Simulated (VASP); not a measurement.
Input of a VASP 6.6.1 run:

Contents of INCAR:

```
SYSTEM = AlIn2B2As
PREC     = Accurate       ! precision mode
ENCUT    = 500            ! plane-wave cutoff, eV
EDIFF    = 1E-6           ! SCF threshold, eV
ISMEAR   = 0              ! smearing method
SIGMA    = 0.2            ! smearing width, eV
LREAL    = .FALSE.        ! projectors in reciprocal space
LASPH    = .TRUE.         ! aspherical terms in the spheres
NELM     = 120            ! most SCF steps
ALGO     = Normal         ! electronic algorithm
ISIF     = 2              ! what is computed and relaxed
LWAVE    = .FALSE.        ! write WAVECAR
LCHARG   = .TRUE.         ! write CHGCAR
GGA      = PE             ! functional
LELF     = .TRUE.         ! ELF
LVHAR    = .TRUE.       
NBANDS   = 29             ! bands
GGA_COMPAT= .FALSE.
```

Contents of KPOINTS:

```
regular mesh
0
G
  4 4 3
  0 0 0
```

Contents of POSCAR:

```
AlIn2B2As
1.0
    5.3830059514      0.0000000000      0.0000000000
    0.0000000000      5.3830059514      0.0000000000
    0.0000000000      0.0000000000      4.6138625143
Al In B As
1 2 2 1
Direct
    0.0000000000      0.0000000000      0.0000000000
    0.0000000000      0.5000000000      0.5000000000
    0.5000000000      0.0000000000      0.5000000000
    0.5000000000      0.5000000000      0.1782025328
    0.5000000000      0.5000000000      0.8217974672
    0.0000000000      0.0000000000      0.5000000000
```

Potentials or basis: VASP PAW PBE potentials, release 64 (Al, In_d, B, As).

Launch:

```sh
$ cat potpaw_PBE.64/Al/POTCAR potpaw_PBE.64/In_d/POTCAR potpaw_PBE.64/B/POTCAR potpaw_PBE.64/As/POTCAR > POTCAR
$ mpirun -np 1 vasp_std > vasp.out
```

(1) Predict the largest force.

(2) What does it give for the band gap on the k mesh?

(3) Predict the pressure.

Results:

(1) 0.013 eV/Å.

(2) zero (bands 20 and 21 overlap by 2.10 eV).

(3) 0.0 GPa.

Caveat: the k points lie up to 0.45 Å⁻¹ apart, too coarse for converged energies and pressures of a metal; spin-orbit coupling is left out, which moves the levels of the heavy elements.

Cost: the PBE single point behind this (6 atoms in its input) took 39 s (wall time) on one MPI rank of Intel Xeon 8481C. The host was shared with other jobs, which can slow a run.
